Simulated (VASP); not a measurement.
Here is a VASP 6.6.1 calculation.

The input INCAR:

```
SYSTEM = Zn10S9
PREC = Accurate ; ENCUT = 520
EDIFF = 1E-7 ; ISMEAR = 0
SIGMA = 0.05 ; LREAL = Auto
LASPH = .True. ; NELM = 100
ALGO = Fast ; ISIF = 2
LWAVE = .False. ; LCHARG = .False.
LDIPOL = .True. ; IDIPOL = 3
DIPOL = 0.5 0.5 0.500 ; GGA = PS
NBANDS = 102
```

File KPOINTS:

```
regular mesh
0
Gamma
  6 5 1
  0 0 0
```

Contents of POSCAR:

```
Zn10S9
1.0
    5.3565181502      0.0000000000      0.0000000000
   -2.6782590751      5.9887693533      0.0000000000
    0.0000000000      0.0000000000     25.7797848359
Zn S
10 9
Direct
    0.7000000000      0.4000000000      0.2909256244
    0.4000000000      0.8000000000      0.3373865967
    0.1000000000      0.2000000000      0.3838475691
    0.8000000000      0.6000000000      0.4303085415
    0.5000000000      0.0000000000      0.4767695138
    0.2000000000      0.4000000000      0.5232304862
    0.9000000000      0.8000000000      0.5696914585
    0.6000000000      0.2000000000      0.6161524309
    0.3000000000      0.6000000000      0.6626134033
    0.0000000000      0.0000000000      0.7090743756
    0.8000000000      0.1000000000      0.3141561106
    0.5000000000      0.5000000000      0.3606170829
    0.2000000000      0.9000000000      0.4070780553
    0.9000000000      0.3000000000      0.4535390276
    0.6000000000      0.7000000000      0.5000000000
    0.3000000000      0.1000000000      0.5464609724
    0.0000000000      0.5000000000      0.5929219447
    0.7000000000      0.9000000000      0.6393829171
    0.4000000000      0.3000000000      0.6858438894
```

Potentials or basis: VASP PAW PBE potentials, release 64 (Zn, S).

Run with:

```sh
$ cat potpaw_PBE.64/Zn/POTCAR potpaw_PBE.64/S/POTCAR > POTCAR
$ mpirun -np 1 vasp_std > vasp.out
```

(1) What does it give for the largest force?

(2) Predict the band gap on the k mesh.

Results:

(1) 0.866 eV/Å.

(2) zero (bands 87 and 88 overlap by 0.14 eV).

Caveat: the PAW data sets were made with another functional, which shifts forces and pressure a little.

Time and hardware: the PBEsol single point behind this (19 atoms in its input) needed 53 min on one MPI rank of virtual AMD Turin. The host was shared with other jobs.
